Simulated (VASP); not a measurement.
# Cu (Fm-3m) in VASP: notebook

The runs below take Cu through relaxation of cell and atoms, with PBE+D4, r2SCAN+D4, r2SCAN.

All numbers are computed with VASP 6.6.1; they aren't measurements. Logs are shortened: lines on timing, memory, paths and dates and some standing lists are left out, and cuts for length are marked.

### Step 1. The cell of the first run

It takes space group Fm-3m (No. 225, cubic). The conventional cell has a = 3.615 Å, b = 3.615 Å, c = 3.615 Å, α = 90.00°, β = 90.00°, γ = 90.00°. Within 3.4 Å of Cu (site symmetry m-3m) lie 12 Cu at 2.56 Å.

### Step 2. Relaxation of cell and atoms, PBE+D4

INCAR reads:

```
PREC = Accurate
ENCUT = 600
EDIFF = 1E-7
ISMEAR = 1
SIGMA = 0.1
LREAL = False
LASPH = True
NELM = 120
ALGO = Normal
ISIF = 3
LWAVE = False
LCHARG = False
GGA = PE
IVDW = 13
IBRION = 2
NSW = 80
EDIFFG = -0.005
GGA_COMPAT = False
NELMIN = 4
```

KPOINTS reads:

```
Automatic mesh
0
Gamma
  14 14 14
```

POSCAR reads:

```
Cu
1.0
    0.0000000000      1.8075000000      1.8075000000
    1.8075000000      0.0000000000      1.8075000000
    1.8075000000      1.8075000000      0.0000000000
Cu
1
Direct
    0.0000000000      0.0000000000      0.0000000000
```

Potentials or basis: VASP PAW PBE potentials, release 64 (Cu).

Command:

```sh
> cat potpaw_PBE.64/Cu/POTCAR > POTCAR
> mpirun -np 1 vasp_std > vasp.out
```

OUTCAR:

```text
PREC = Accurate
   ENCUT = 600
   EDIFF = 1E-7
   ISMEAR = 1
   LREAL = False
   LASPH = True
   NELM = 120
   ISIF = 3
   GGA = PE
   IVDW = 13
   IBRION = 2
   NSW = 80
   EDIFFG = -0.005
   NELMIN = 4

 ion  position               nearest neighbor table
   1  0.000  0.000  0.000-

  LATTYP: Found a face centered cubic cell.
 ALAT       =     3.6150000000

  Lattice vectors:

 A1 = (   0.0000000000,   1.8075000000,   1.8075000000)
 A2 = (   1.8075000000,   0.0000000000,   1.8075000000)
 A3 = (   1.8075000000,   1.8075000000,   0.0000000000)

Analysis of symmetry for initial positions (statically):
=====================================================================
 Subroutine PRICEL returns:
 Original cell was already a primitive cell.

 Routine SETGRP: Setting up the symmetry group for a
 face centered cubic supercell.

 Subroutine GETGRP returns: Found 48 space group operations
 (whereof 48 operations were pure point group operations)
 out of a pool of 48 trial point group operations.

The static configuration has the point symmetry O_h .

Analysis of symmetry for dynamics (positions and initial velocities):
=====================================================================
 Subroutine PRICEL returns:
 Original cell was already a primitive cell.

 Routine SETGRP: Setting up the symmetry group for a
 face centered cubic supercell.

 Subroutine GETGRP returns: Found 48 space group operations
 (whereof 48 operations were pure point group operations)
 out of a pool of 48 trial point group operations.

The dynamic configuration has the point symmetry O_h .

 Subroutine INISYM returns: Found 48 space group operations
 (whereof 48 operations are pure point group operations),
 and found     1 'primitive' translations

----------------------------------------------------------------------------------------

                                     Primitive cell

  volume of cell :      11.8104

  direct lattice vectors                    reciprocal lattice vectors
     0.000000000  1.807500000  1.807500000    -0.276625173  0.276625173  0.276625173
     1.807500000  0.000000000  1.807500000     0.276625173 -0.276625173  0.276625173
     1.807500000  1.807500000  0.000000000     0.276625173  0.276625173 -0.276625173

  length of vectors
     2.556191014  2.556191014  2.556191014     0.479128854  0.479128854  0.479128854

  position of ions in fractional coordinates (direct lattice)
     0.000000000  0.000000000  0.000000000

  ion indices of the primitive-cell ions
   primitive index   ion index
                 1           1

----------------------------------------------------------------------------------------

 KPOINTS: Automatic mesh

Automatic generation of k-mesh.
 Grid dimensions read from file:
 generate k-points for:   14   14   14

 Generating k-lattice:

  Cartesian coordinates                     Fractional coordinates (reciprocal lattice)
    -0.019758941  0.019758941  0.019758941     0.071428571  0.000000000  0.000000000
     0.019758941 -0.019758941  0.019758941     0.000000000  0.071428571  0.000000000
     0.019758941  0.019758941 -0.019758941     0.000000000  0.000000000  0.071428571

  Length of vectors
     0.034223490  0.034223490  0.034223490

  Shift w.r.t. Gamma in fractional coordinates (k-lattice)
     0.000000000  0.000000000  0.000000000

 Subroutine IBZKPT returns following result:
 ===========================================

 Found    104 irreducible k-points:

 Following reciprocal coordinates:
            Coordinates               Weight
  0.000000  0.000000  0.000000      1.000000
  0.071429  0.000000  0.000000      8.000000
  0.142857  0.000000  0.000000      8.000000
  0.214286  0.000000  0.000000      8.000000
  0.285714  0.000000  0.000000      8.000000
  0.357143  0.000000  0.000000      8.000000
[... 16 lines left out ...]
  0.214286  0.142857  0.000000     24.000000
  0.285714  0.142857  0.000000     24.000000
 [... further k-points ...]
   k-points           NKPTS =    104   k-points in BZ     NKDIM =    104   number of bands    NBANDS=      9
   number of dos      NEDOS =    301   number of ions     NIONS =      1
   total plane-waves  NPLWV =   8000
   dimension x,y,z NGX =    20 NGY =   20 NGZ =   20
   dimension x,y,z NGXF=    40 NGYF=   40 NGZF=   40
   ions per type =               1
   NGX,Y,Z   is equivalent  to a cutoff of  13.01, 13.01, 13.01 a.u.
   NGXF,Y,Z  is equivalent  to a cutoff of  26.01, 26.01, 26.01 a.u.
 SYSTEM =  unknown system
   PREC   = accura    normal or accurate (medium, high low for compatibility)
   ISTART =      0    job   : 0-new  1-cont  2-samecut
   ICHARG =      2    charge: 1-file 2-atom 10-const
   ISPIN  =      1    spin polarized calculation?
   LNONCOLLINEAR =      F non collinear calculations
   LSORBIT =      F    spin-orbit coupling
   LASPH  =      T    aspherical Exc in radial PAW
   ENCUT  =  600.0 eV  44.10 Ry    6.64 a.u.   5.11  5.11  5.11*2*pi/ulx,y,z
   NELM   =    120;   NELMIN=  4; NELMDL= -5     # of ELM steps
   EDIFF  = 0.1E-06   stopping-criterion for ELM
   LREAL  =      F    real-space projection
   EDIFFG = -.5E-02   stopping-criterion for IOM
   NSW    =     80    number of steps for IOM
   IBRION =      2    ionic relax: 0-MD 1-quasi-New 2-CG
   NFREE  =      1    steps in history (QN), initial steepest desc. (CG)
   ISIF   =      3    stress and relaxation
   ISYM   =      2    0-nonsym 1-usesym 2-fastsym
   POTIM  = 0.5000    time-step for ionic-motion
   TEBEG  =    0.0;   TEEND  =   0.0 temperature during run
   PSTRESS=    0.0 pullay stress
   NELECT =      11.0000    total number of electrons
   NUPDOWN=      -1.0000    fix difference up-down
   EMIN   =  10.00;   EMAX   =-10.00  energy-range for DOS
   EFERMI =   0.00;   METHOD = LEGACY
   ISMEAR =     1;   SIGMA  =   0.10  broadening in eV -4-tet -1-fermi 0-gaus
   EFERMI_NEDOS =   21; number of points for ismear=-14 and -15
   IALGO  =     38    algorithm
   IMIX   =      4    mixing-type and parameters
     AMIX     =   0.40;   BMIX     =  1.00
     AMIX_MAG =   1.60;   BMIX_MAG =  1.00
  volume/ion in A,a.u.               =      11.81        79.70
  Fermi-wavevector in a.u.,A,eV,Ry     =   1.598763  3.021224 34.777078  2.556043
  Thomas-Fermi vector in A             =   2.696162
   LORBIT       =      0    0 simple, 1 ext, 2 COOP (PROOUT), +10 PAW based schemes
   GGA     = PE    functional components
   LHFCALC =     F    Hartree Fock is set to
   AEXX    =    0.0000 exact exchange contribution
   IVDW    =    13    specifies the selected vdW correction
   LEPSILON=     F    determine dielectric tensor
   LRPA    =     F    only Hartree local field effects (RPA)
 conjugate gradient relaxation of ions
 non-spin polarized calculation
 Methfessel and Paxton  Order N= 1 SIGMA  =   0.10
  energy-cutoff  :      600.00
  volume of cell :       11.81
 maximum number of plane-waves:       411
   NGX = 11   NGY = 11   NGZ = 11

--------------------------------------- Ionic step        1  -------------------------------------------

 number of electron      11.0000001 magnetization

 Free energy of the ion-electron system (eV)
  ---------------------------------------------------
  ext. energy  EPLUGINS =         0.00000000
  ---------------------------------------------------
  free energy    TOTEN  =        -3.72665308 eV

  energy without entropy =       -3.72672841  energy(sigma->0) =       -3.72667819

------------------------ aborting loop because EDIFF is reached ----------------------------------------

  DFT-D4 for vdW energy calculation

  Edisp (eV):   -0.56061

  FORCE on cell =-STRESS in cart. coord.  units (eV):
  Direction    XX          YY          ZZ          XY          YZ          ZX
  --------------------------------------------------------------------------------------
  -------------------------------------------------------------------------------------
  Total      -0.34069    -0.34069    -0.34069    -0.00000    -0.00000    -0.00000
  in kB     -46.21729   -46.21729   -46.21729    -0.00000    -0.00000    -0.00000
  external pressure =      -46.22 kB  Pullay stress =        0.00 kB
[... 59 lines left out ...]
  energy  without entropy=       -4.2906214484  energy(sigma->0) =       -4.29062070

--------------------------------------- Ionic step        3  -------------------------------------------

 number of electron      11.0000012 magnetization

 Free energy of the ion-electron system (eV)
  ---------------------------------------------------
  ext. energy  EPLUGINS =         0.00000000
  ---------------------------------------------------
  free energy    TOTEN  =        -3.71573294 eV

  energy without entropy =       -3.71576196  energy(sigma->0) =       -3.71574261

 E-fermi :   7.9488     XC(G=0): -12.9069

 val. band max:        7.8692140312   @ k =   0.5000   0.2857   0.1429
 cond. band min:       7.9989159148   @ k =   0.5000   0.2143   0.0714
 fundamental gap:      0.1297018836
 Fermi energy:         7.9488094972

 k-point     1 :       0.0000    0.0000    0.0000
  band No.  band energies     occupation
      1      -1.6132      2.00000
      2       4.8571      2.00000
      3       4.8571      2.00000
      4       4.8571      2.00000
      5       5.7201      2.00000
      6       5.7201      2.00000
      7      30.8196      0.00000
      8      33.7079      0.00000
      9      33.7079      0.00000
[... 265 lines left out ...]
 k-point    24 :       0.2857    0.1429    0.0000
  band No.  band energies     occupation
      1       0.9577      2.00000
      2       4.3153      2.00000
      3       5.0124      2.00000
      4       5.2504      2.00000
      5       5.7449      2.00000
      6       6.0110      2.00000
      7      21.7830      0.00000
      8      27.1019      0.00000
      9      28.3951      0.00000

 [... further k-points ...]

------------------------ aborting loop because EDIFF is reached ----------------------------------------

  DFT-D4 for vdW energy calculation

  Edisp (eV):   -0.57693

  FORCE on cell =-STRESS in cart. coord.  units (eV):
  Direction    XX          YY          ZZ          XY          YZ          ZX
  --------------------------------------------------------------------------------------
  -------------------------------------------------------------------------------------
  Total       0.00101     0.00101     0.00101     0.00000    -0.00000     0.00000
  in kB       0.14140     0.14140     0.14140     0.00000    -0.00000     0.00000
  external pressure =        0.14 kB  Pullay stress =        0.00 kB
[... 16 lines left out ...]
  FREE ENERGIE OF THE ION-ELECTRON SYSTEM (eV)
  ---------------------------------------------------
  free  energy   TOTEN  =        -4.2926580116 eV

  energy  without entropy=       -4.2926870312  energy(sigma->0) =       -4.29266768

 reached required accuracy - stopping structural energy minimisation
```

It took 46 s on 1 thread of Intel Xeon 8259CL, shared host; peak memory 0.14 GiB.

What came out:

```
Free energy                           : -4.2927 eV
Relaxed volume                        : 11.45 Å³/atom
Relaxed cell                          : a = 2.530 Å, b = 2.530 Å, c = 2.530 Å, α = 60.00°, β = 60.00°, γ = 60.00°
Space group after relaxing (to 0.1 Å) : Fm-3m (No. 225)
Energy gained by relaxing             : 5.4 meV/atom
Ionic steps                           : 3
Pressure after relaxing               : 0.0 GPa
Band gap on the k mesh                : zero (an odd number of electrons rules out a gap without spin polarisation)
Dispersion energy per atom            : -0.577 eV
```

The path:
| step | energy change (eV) | largest force (eV/Å) | pressure (GPa) | volume (Å³) |
| --- | --- | --- | --- | --- |
| 1 | 0.0000 | 0.0000 | -4.62 | 11.81 |
| 2 | -0.0034 | 0.0000 | 3.17 | 11.24 |
| 3 | -0.0054 | 0.0000 | 0.01 | 11.45 |

Final structure:
```
CELL_PARAMETERS angstrom
0.00000 1.78887 1.78887
1.78887 0.00000 1.78887
1.78887 1.78887 0.00000
ATOMIC_POSITIONS crystal
Cu 0.00000 0.00000 0.00000
```

(Continued in part 2 of 2.)

The gap in the log of VASP goes by the Fermi energy; the results here count the filled bands.